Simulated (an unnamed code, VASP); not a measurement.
## One calculation of PtS2, two programs

Contents of INCAR:

```
SYSTEM = PtS2
  ALGO = Normal
  EDIFF = 1E-6
  ENCUT = 500
  GGA = PS
  GGA_COMPAT = .FALSE.
  ISIF = 2
  ISMEAR = 0
  LASPH = .TRUE.
  LCHARG = .FALSE.
  LREAL = .FALSE.
  LWAVE = .FALSE.
  NBANDS = 18
  NELM = 120
  PREC = Accurate
  SIGMA = 0.01
```

The input KPOINTS:

```
k-points
0
G
  6 6 4
  0 0 0
```

POSCAR

```
PtS2
1.0
    3.5714728262     -0.0000000029      0.0000000000
   -1.7857364106      3.0929861979      0.0000000000
    0.0000000000      0.0000000000      4.7691430944
Pt S
1 2
Direct
    0.0000000000      0.0000000000      0.0000000000
    0.6666666667      0.3333333333      0.7490447483
    0.3333333333      0.6666666667      0.2509552517
```

Input for the unnamed code:

```yaml
crystal:
  lattice:
    - [3.5714728262, -2.9e-09, 0.0]
    - [-1.7857364106, 3.0929861979, 0.0]
    - [0.0, 0.0, 4.7691430944]
  atoms:
    - { symbol: Pt, position: [0.0, 0.0, 0.0] }
    - { symbol: S, position: [0.6666666667, 0.3333333333, 0.7490447483] }
    - { symbol: S, position: [0.3333333333, 0.6666666667, 0.2509552517] }
basis:
  ecutwfc: 420
kpoints:
  mp_grid: { grid: [6, 6, 4] }
hamiltonian:
  xc: pbesol
  pseudopotentials: { kind: paw, paw: { folder: soft_1 } }
scf:
  occupations: { method: gaussian, width: 0.01 }
output:
  forces: true
  stress: true
  eigenvalues: true
```

Alike in both runs: task single point; functional PBEsol; k mesh 6 × 6 × 4; occupations gaussian, width 0.01 eV; no spin polarisation.

|  | VASP | unnamed code |
| --- | --- | --- |
| version | VASP 6.6.1 | unnamed code |
| potentials or method | VASP PAW PBE potentials, release 64 (Pt, S) | scalar-relativistic, plane waves, PAW |
| plane-wave cutoff (eV) | 500 | 420 |
| valence electrons in the cell | 22 | 30 |

|  | VASP | unnamed code | unnamed code less VASP |
| --- | --- | --- | --- |
| gap on the k mesh at the Fermi level (eV) | 0.25 | 0.24 | -0.011 |
| least direct gap on the mesh (eV) | 1.11 | 1.10 | -0.017 |
| pressure (GPa) | -0.2 | 0.1 | +0.26 |
| traceless stress, the component that is largest in VASP (GPa) | 0.27 | 0.13 | -0.135 |
| rms of the force components (eV/Å) | 0.021 | 0.008 | -0.0126 |

VASP's potentials were made for PBE, not for PBEsol, and the unnamed code warns of the same on its side. Atom by atom the forces differ by 0.013 eV/Å (rms over components). The functional is the same, so the differences come from potentials, cutoffs and numerics. VASP's potentials hold 22 valence electrons a cell and the unnamed code's 30, so a difference there can come from the potentials and not from the codes.

Neither program's run includes spin-orbit coupling.

How long it took:

|  | unnamed code | VASP |
| --- | --- | --- |
| wall time | 1.1 s | not given |
| run on | 2 threads | 1 core |
| processor | Intel Xeon at 2.3 GHz | Intel Xeon 8481C |
| launch command | `dft run input.yaml --threads 2 --pin off --max-ram 6144MiB --backend cpu --events-out ev --progress --plain --runs-dir out` | `mpirun -np 1 vasp_std > vasp.out` |

Each run was timed once on a shared host, so it is rough. A run may also have computed things that aren't shown. The unnamed code was a development build.
